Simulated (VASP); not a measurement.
The system is Ta.

```
CELL_PARAMETERS angstrom
-1.66045 1.66045 1.66045
1.66045 -1.66045 1.66045
1.66045 1.66045 -1.66045
ATOMIC_POSITIONS crystal
Ta 0.00000 0.00000 0.00000
```

Base run:

- Program: VASP 6.6.1
- Functional: PBEsol
- Potentials or basis: VASP PAW PBE potentials, release 64 (Ta_pv)
- Cutoff: 520 eV
- k mesh: 16 × 16 × 16
- Occupations: fermi-dirac, width 0.08 eV
- Spin: no spin polarisation

Its results: band gap on the k mesh zero (an odd number of electrons rules out a gap without spin polarisation); pressure -6.6 GPa.

Task: The run is repeated on the same cell with these changes: functional from PBEsol to PBE; further incar settings from ALGO = Normal; EDIFF = 1e-07; NBANDS = 12 to ALGO = Normal; EDIFF = 1e-06; NBANDS = 12. What comes out?

Result: Band gap on the k mesh zero (an odd number of electrons rules out a gap without spin polarisation); pressure 0.1 GPa.

Caveats: spin-orbit coupling is left out, which moves the levels of the heavy elements; the cell stands under tension (at least some runs); the PAW data sets were made with another functional, which shifts forces and pressure a little (at least some runs).

Wall times: PBE single point, 17 s; PBEsol single point, 20 s. They ran on one MPI rank of Intel Xeon Platinum 8488C (Sapphire Rapids). Launch command: `mpirun -np 1 vasp_std > vasp.out`. Each time covers all that its run computed. The hosts were shared with other jobs, which can slow a run.
